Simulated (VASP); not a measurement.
# MgTiF4 (P4/mmm) in VASP: relaxation of volume and atoms at fixed shape with PBEsol

Aim: the relaxation of volume and atoms at fixed shape of MgTiF4 with PBEsol.

Program: VASP 6.6.1. These are calculated values, not measurements. Logs are shortened: lines on timing, memory, paths and dates and some standing lists are left out, and cuts for length are marked.

## Step 1: The cell of the first run

It takes space group P4/mmm (No. 123, tetragonal). The conventional cell has a = 3.603 Å, b = 3.603 Å, c = 5.113 Å, α = 90.00°, β = 90.00°, γ = 90.00°. Within 2.9 Å of Mg (site symmetry 4/mmm) lie 8 F at 2.19 Å. Within 2.9 Å of Ti (site symmetry 4/mmm) lie 8 F at 2.22 Å. Within 2.9 Å of F (site symmetry 2mm) lie 2 Mg at 2.19 Å and 2 Ti at 2.22 Å and 6 F at 2.50 to 2.61 Å.

## Step 2: Relaxation of volume and atoms at fixed shape, PBEsol, collinear spin

Input file INCAR:

```
  PREC = Accurate
  ENCUT = 600
  EDIFF = 1E-6
  ISMEAR = 0
  SIGMA = 0.02
  LREAL = F
  LASPH = T
  NELM = 150
  ALGO = Normal
  ISIF = 8
  LWAVE = F
  LCHARG = F
  ISPIN = 2
  MAGMOM = 0 0.5 0 0 0 0
  LORBIT = 11
  LMAXMIX = 4
  GGA = PS
  IBRION = 2
  NSW = 60
  EDIFFG = -0.03
```

Input file KPOINTS:

```
regular mesh
0
Gamma
  6 6 5
```

Input file POSCAR:

```
MgTiF4
1.0
    3.6030380000      0.0000000000      0.0000000000
    0.0000000000      3.6030380000      0.0000000000
    0.0000000000      0.0000000000      5.1133740000
Mg Ti F
1 1 4
Direct
    0.0000000000      0.0000000000      0.5000000000
    0.5000000000      0.5000000000      0.0000000000
    0.5000000000      0.0000000000      0.2552090000
    0.0000000000      0.5000000000      0.2552090000
    0.0000000000      0.5000000000      0.7447910000
    0.5000000000      0.0000000000      0.7447910000
```

Potentials or basis: VASP PAW PBE potentials, release 64 (Mg, Ti_sv, F).

On the command line:

```bash
> cat potpaw_PBE.64/Mg/POTCAR potpaw_PBE.64/Ti_sv/POTCAR potpaw_PBE.64/F/POTCAR > POTCAR
> mpirun -np 1 vasp_std > vasp.out
```

OUTCAR:

```text
PREC = Accurate
   ENCUT = 600
   EDIFF = 1E-6
   ISMEAR = 0
   LREAL = F
   LASPH = T
   NELM = 150
   ISIF = 8
   ISPIN = 2
   LORBIT = 11
   GGA = PS
   IBRION = 2
   NSW = 60
   EDIFFG = -0.03

 ion  position               nearest neighbor table
   1  0.000  0.000  0.500-   3 2.19   4 2.19   5 2.19   6 2.19   4 2.19   5 2.19   3 2.19   6 2.19

   2  0.500  0.500  0.000-   3 2.22   4 2.22   5 2.22   6 2.22   3 2.22   6 2.22   4 2.22   5 2.22

   3  0.500  0.000  0.255-   1 2.19   1 2.19   2 2.22   2 2.22
   4  0.000  0.500  0.255-   1 2.19   1 2.19   2 2.22   2 2.22
   5  0.000  0.500  0.745-   1 2.19   1 2.19   2 2.22   2 2.22
   6  0.500  0.000  0.745-   1 2.19   1 2.19   2 2.22   2 2.22

  LATTYP: Found a simple tetragonal cell.
 ALAT       =     3.6030380000
 C/A-ratio  =     1.4191840330

  Lattice vectors:

 A1 = (   3.6030380000,   0.0000000000,   0.0000000000)
 A2 = (   0.0000000000,   3.6030380000,   0.0000000000)
 A3 = (   0.0000000000,   0.0000000000,   5.1133740000)

Analysis of symmetry for initial positions (statically):
=====================================================================
 Subroutine PRICEL returns:
 Original cell was already a primitive cell.

 Routine SETGRP: Setting up the symmetry group for a
 simple tetragonal supercell.

 Subroutine GETGRP returns: Found 16 space group operations
 (whereof 16 operations were pure point group operations)
 out of a pool of 16 trial point group operations.

The static configuration has the point symmetry D_4h.

Analysis of symmetry for dynamics (positions and initial velocities):
=====================================================================
 Subroutine PRICEL returns:
 Original cell was already a primitive cell.

 Routine SETGRP: Setting up the symmetry group for a
 simple tetragonal supercell.

 Subroutine GETGRP returns: Found 16 space group operations
 (whereof 16 operations were pure point group operations)
 out of a pool of 16 trial point group operations.

The dynamic configuration has the point symmetry D_4h.

Analysis of structural, dynamic, and magnetic symmetry:
=====================================================================
 Subroutine PRICEL returns:
 Original cell was already a primitive cell.

 Routine SETGRP: Setting up the symmetry group for a
 simple tetragonal supercell.

 Subroutine GETGRP returns: Found 16 space group operations
 (whereof 16 operations were pure point group operations)
 out of a pool of 16 trial point group operations.

The overall configuration has the point symmetry D_4h.

 Subroutine INISYM returns: Found 16 space group operations
 (whereof 16 operations are pure point group operations),
 and found     1 'primitive' translations

----------------------------------------------------------------------------------------

                                     Primitive cell

  volume of cell :      66.3812

  direct lattice vectors                    reciprocal lattice vectors
     3.603038000  0.000000000  0.000000000     0.277543562  0.000000000  0.000000000
     0.000000000  3.603038000  0.000000000     0.000000000  0.277543562  0.000000000
     0.000000000  0.000000000  5.113374000     0.000000000  0.000000000  0.195565589

  length of vectors
     3.603038000  3.603038000  5.113374000     0.277543562  0.277543562  0.195565589

  position of ions in fractional coordinates (direct lattice)
     0.000000000  0.000000000  0.500000000
     0.500000000  0.500000000  0.000000000
     0.500000000  0.000000000  0.255209000
     0.000000000  0.500000000  0.255209000
     0.000000000  0.500000000  0.744791000
     0.500000000  0.000000000  0.744791000

  ion indices of the primitive-cell ions
   primitive index   ion index
                 1           1
                 2           2
                 3           3
                 4           4
                 5           5
                 6           6

----------------------------------------------------------------------------------------

 KPOINTS: regular mesh

Automatic generation of k-mesh.
 Grid dimensions read from file:
 generate k-points for:    6    6    5

 Generating k-lattice:

  Cartesian coordinates                     Fractional coordinates (reciprocal lattice)
     0.046257260  0.000000000  0.000000000     0.166666667  0.000000000  0.000000000
     0.000000000  0.046257260  0.000000000     0.000000000  0.166666667  0.000000000
     0.000000000  0.000000000  0.039113118     0.000000000  0.000000000  0.200000000

  Length of vectors
     0.046257260  0.046257260  0.039113118

  Shift w.r.t. Gamma in fractional coordinates (k-lattice)
     0.000000000  0.000000000  0.000000000

 Subroutine IBZKPT returns following result:
 ===========================================

 Found     30 irreducible k-points:

 Following reciprocal coordinates:
            Coordinates               Weight
  0.000000  0.000000  0.000000      1.000000
  0.166667  0.000000  0.000000      4.000000
  0.333333  0.000000  0.000000      4.000000
  0.500000  0.000000  0.000000      2.000000
  0.166667  0.166667  0.000000      4.000000
  0.333333  0.166667  0.000000      8.000000
[... 16 lines left out ...]
  0.333333  0.000000  0.400000      8.000000
  0.500000  0.000000  0.400000      4.000000
 [... further k-points ...]
   k-points           NKPTS =     30   k-points in BZ     NKDIM =     30   number of bands    NBANDS=     25
   number of dos      NEDOS =    301   number of ions     NIONS =      6
   total plane-waves  NPLWV =  37800
   dimension x,y,z NGX =    30 NGY =   30 NGZ =   42
   dimension x,y,z NGXF=    60 NGYF=   60 NGZF=   84
   ions per type =               1   1   4
   NGX,Y,Z   is equivalent  to a cutoff of  13.84, 13.84, 13.66 a.u.
   NGXF,Y,Z  is equivalent  to a cutoff of  27.68, 27.68, 27.31 a.u.
 SYSTEM =  unknown system
   PREC   = accura    normal or accurate (medium, high low for compatibility)
   ISTART =      0    job   : 0-new  1-cont  2-samecut
   ICHARG =      2    charge: 1-file 2-atom 10-const
   ISPIN  =      2    spin polarized calculation?
   LNONCOLLINEAR =      F non collinear calculations
   LSORBIT =      F    spin-orbit coupling
   LASPH  =      T    aspherical Exc in radial PAW
   ENCUT  =  600.0 eV  44.10 Ry    6.64 a.u.   7.20  7.20 10.21*2*pi/ulx,y,z
   NELM   =    150;   NELMIN=  2; NELMDL= -5     # of ELM steps
   EDIFF  = 0.1E-05   stopping-criterion for ELM
   LREAL  =      F    real-space projection
   EDIFFG = -.3E-01   stopping-criterion for IOM
   NSW    =     60    number of steps for IOM
   IBRION =      2    ionic relax: 0-MD 1-quasi-New 2-CG
   NFREE  =      1    steps in history (QN), initial steepest desc. (CG)
   ISIF   =      8    stress and relaxation
   ISYM   =      2    0-nonsym 1-usesym 2-fastsym
   POTIM  = 0.5000    time-step for ionic-motion
   TEBEG  =    0.0;   TEEND  =   0.0 temperature during run
   PSTRESS=    0.0 pullay stress
   NELECT =      42.0000    total number of electrons
   NUPDOWN=      -1.0000    fix difference up-down
   EMIN   =  10.00;   EMAX   =-10.00  energy-range for DOS
   EFERMI =   0.00;   METHOD = LEGACY
   ISMEAR =     0;   SIGMA  =   0.02  broadening in eV -4-tet -1-fermi 0-gaus
   EFERMI_NEDOS =   21; number of points for ismear=-14 and -15
   IALGO  =     38    algorithm
   IMIX   =      4    mixing-type and parameters
     AMIX     =   0.40;   BMIX     =  1.00
     AMIX_MAG =   1.60;   BMIX_MAG =  1.00
  volume/ion in A,a.u.               =      11.06        74.66
  Fermi-wavevector in a.u.,A,eV,Ry     =   1.405431  2.655879 26.874719  1.975236
  Thomas-Fermi vector in A             =   2.527893
   LORBIT       =     11    0 simple, 1 ext, 2 COOP (PROOUT), +10 PAW based schemes
   GGA     = PS    functional components
   LHFCALC =     F    Hartree Fock is set to
   AEXX    =    0.0000 exact exchange contribution
   IVDW    =     0    specifies the selected vdW correction
   LEPSILON=     F    determine dielectric tensor
   LRPA    =     F    only Hartree local field effects (RPA)
 conjugate gradient relaxation of ions
 spin polarized calculation
 Gauss-broadening in eV      SIGMA  =   0.02
  energy-cutoff  :      600.00
  volume of cell :       66.38
 maximum number of plane-waves:      2234
 NGX is ok and might be reduce to    30

--------------------------------------- Ionic step        1  -------------------------------------------

 number of electron      42.0000016 magnetization       1.9999147

 Free energy of the ion-electron system (eV)
  ---------------------------------------------------
  ext. energy  EPLUGINS =         0.00000000
  ---------------------------------------------------
  free energy    TOTEN  =       -36.15680470 eV

  energy without entropy =      -36.15673863  energy(sigma->0) =      -36.15677167

------------------------ aborting loop because EDIFF is reached ----------------------------------------

  FORCE on cell =-STRESS in cart. coord.  units (eV):
  Direction    XX          YY          ZZ          XY          YZ          ZX
  --------------------------------------------------------------------------------------
  -------------------------------------------------------------------------------------
  Total       -2.2149520     -2.2149520     -2.3162043      0.0000000      0.0000000      0.0000000
  in kB      -53.4600875    -53.4600875    -55.9039113      0.0000000      0.0000000      0.0000000
  external PRESSURE =     -54.2746954 kB  Pullay stress =       0.0000000 kB
[... 185 lines left out ...]
  energy  without entropy=      -36.2186008450  energy(sigma->0) =      -36.21860266

--------------------------------------- Ionic step        6  -------------------------------------------

 number of electron      42.0000031 magnetization       2.0000001

 Free energy of the ion-electron system (eV)
  ---------------------------------------------------
  ext. energy  EPLUGINS =         0.00000000
  ---------------------------------------------------
  free energy    TOTEN  =       -36.21882093 eV

  energy without entropy =      -36.21881949  energy(sigma->0) =      -36.21882021

 E-fermi :   7.2540     XC(G=0): -10.8920

 val. band max:        7.2119257863   @ k =   0.5000   0.5000   0.4000
 cond. band min:       7.2930447564   @ k =   0.0000   0.0000   0.0000
 fundamental gap:      0.0811189702
 Fermi energy:         7.2540359422

 spin component 1

 k-point     1 :       0.0000    0.0000    0.0000
  band No.  band energies     occupation
      1     -50.7468      1.00000
      2     -27.3038      1.00000
      3     -27.1769      1.00000
      4     -27.1769      1.00000
      5     -20.3390      1.00000
      6     -19.4751      1.00000
[... 661 lines left out ...]
     24       8.7418      0.00000
     25       9.0954      0.00000

 [... further k-points ...]

 spin component 2

 k-point     1 :       0.0000    0.0000    0.0000
  band No.  band energies     occupation
      1     -49.1710      1.00000
      2     -25.7762      1.00000
      3     -25.6019      1.00000
      4     -25.6018      1.00000
      5     -20.3092      1.00000
      6     -19.4132      1.00000
[... 696 lines left out ...]
  FREE ENERGIE OF THE ION-ELECTRON SYSTEM (eV)
  ---------------------------------------------------
  free  energy   TOTEN  =       -36.2188209346 eV

  energy  without entropy=      -36.2188194918  energy(sigma->0) =      -36.21882021

 reached required accuracy - stopping structural energy minimisation

 total charge

# of ion       s       p       d       tot
------------------------------------------
    1        0.105   0.118   0.053   0.276
    2        2.092   6.063   2.043  10.198
    3        1.727   4.394   0.000   6.121
    4        1.727   4.394   0.000   6.121
    5        1.727   4.394   0.000   6.121
    6        1.727   4.394   0.000   6.121
--------------------------------------------------
tot          9.103  23.757   2.097  34.957

 magnetization (x)

# of ion       s       p       d       tot
------------------------------------------
    1        0.004   0.001   0.000   0.005
    2        0.008   0.008   1.653   1.669
    3       -0.000   0.002   0.000   0.001
    4       -0.000   0.002   0.000   0.001
    5       -0.000   0.002   0.000   0.001
    6       -0.000   0.002   0.000   0.001
--------------------------------------------------
tot          0.011   0.016   1.653   1.680
```

It took 4.3 min on 1 thread of AMD EPYC 9R14 (Zen 4), shared host; peak memory 0.26 GiB.

Results:

* Free energy: -36.2188 eV
* Relaxed volume: 10.51 Å³/atom
* Relaxed cell: a = 3.542 Å, b = 3.542 Å, c = 5.026 Å, α = 90.00°, β = 90.00°, γ = 90.00°
* Space group after relaxing (to 0.1 Å): P4/mmm (No. 123)
* Energy gained by relaxing: 10.3 meV/atom
* Ionic steps: 6
* Pressure after relaxing: -0.1 GPa
* Band gap on the k mesh: 0.08 eV (least direct gap 0.32 eV)
* Net moment: 2.00 μB per cell
* Site moments: Mg +0.01; Ti +1.67; F +0.00 μB
* Valence electrons inside the program's atomic spheres: Mg 0.28; Ti 10.20; F 6.12

Stress tensor (GPa, compression positive):
```
-0.13  0.00  0.00
 0.00 -0.13  0.00
 0.00  0.00 -0.02
```

Step by step:
| step | energy change (eV) | largest force (eV/Å) | pressure (GPa) | volume (Å³) |
| --- | --- | --- | --- | --- |
| 1 | 0.0000 | 0.0772 | -5.43 | 66.38 |
| 2 | -0.0603 | 0.1024 | 0.37 | 62.85 |
| 3 | -0.0605 | 0.1017 | 0.09 | 63.00 |
| 4 | -0.0605 | 0.1012 | -0.02 | 63.07 |
| 5 | -0.0618 | 0.0350 | -0.08 | 63.06 |
| 6 | -0.0620 | 0.0012 | -0.09 | 63.05 |

Final structure:
```yaml
crystal:
  lattice:
    - [3.54171, 0.00000, 0.00000]
    - [0.00000, 3.54171, 0.00000]
    - [0.00000, 0.00000, 5.02633]
  atoms:
    - { symbol: Mg, position: [0.00000, 0.00000, 0.50000] }
    - { symbol: Ti, position: [0.50000, 0.50000, 0.00000] }
    - { symbol: F, position: [0.50000, 0.00000, 0.25736] }
    - { symbol: F, position: [0.00000, 0.50000, 0.25736] }
    - { symbol: F, position: [0.00000, 0.50000, 0.74264] }
    - { symbol: F, position: [0.50000, 0.00000, 0.74264] }
```

Caveat: the PAW data sets were made with another functional, which shifts forces and pressure a little. A k mesh can miss the band edges.
